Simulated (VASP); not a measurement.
A run of VASP 6.6.1:

File INCAR:

```
PREC     = Accurate       # precision mode
ENCUT    = 600            # plane-wave cutoff, eV
EDIFF    = 1E-6           # SCF threshold, eV
ISMEAR   = 0              # smearing method
SIGMA    = 0.05           # smearing width, eV
LREAL    = F              # projectors in reciprocal space
LASPH    = T              # aspherical terms in the spheres
NELM     = 100            # most SCF steps
ALGO     = Normal         # electronic algorithm
ISIF     = 4              # what is computed and relaxed
LWAVE    = F              # write WAVECAR
LCHARG   = F              # write CHGCAR
GGA      = PS             # functional
IBRION   = 2              # ionic algorithm
NSW      = 60             # ionic steps
EDIFFG   = -0.01          # ionic threshold
```

KPOINTS

```
regular mesh
0
Gamma
  10 10 6
```

POSCAR

```
RaSi2
1.0
    4.0558104212      0.0000000000      0.0000000000
   -2.0279052106      3.5124348577      0.0000000000
    0.0000000000      0.0000000000      5.4670659549
Ra Si
1 2
Direct
    0.0000000000      0.0000000000      0.0000000000
    0.3333333333      0.6666666667      0.4413661350
    0.6666666667      0.3333333333      0.5586338650
```

Potentials or basis: VASP PAW PBE potentials, release 64 (Ra_sv, Si).

The run is started by

```sh
$ cat potpaw_PBE.64/Ra_sv/POTCAR potpaw_PBE.64/Si/POTCAR > POTCAR
$ mpirun -np 1 vasp_std > vasp.out
```

Hardware: 1 thread of Intel(R) Xeon(R) Platinum 8488C (Sapphire Rapids) (shared host).

Q: How long does it take, and how much memory?

A: Wall time 47 s on 1 thread of Intel(R) Xeon(R) Platinum 8488C (Sapphire Rapids), with other jobs on the host, peak memory 0.29 GiB. Counts: scf iterations 12, k points 72, ion steps 1.
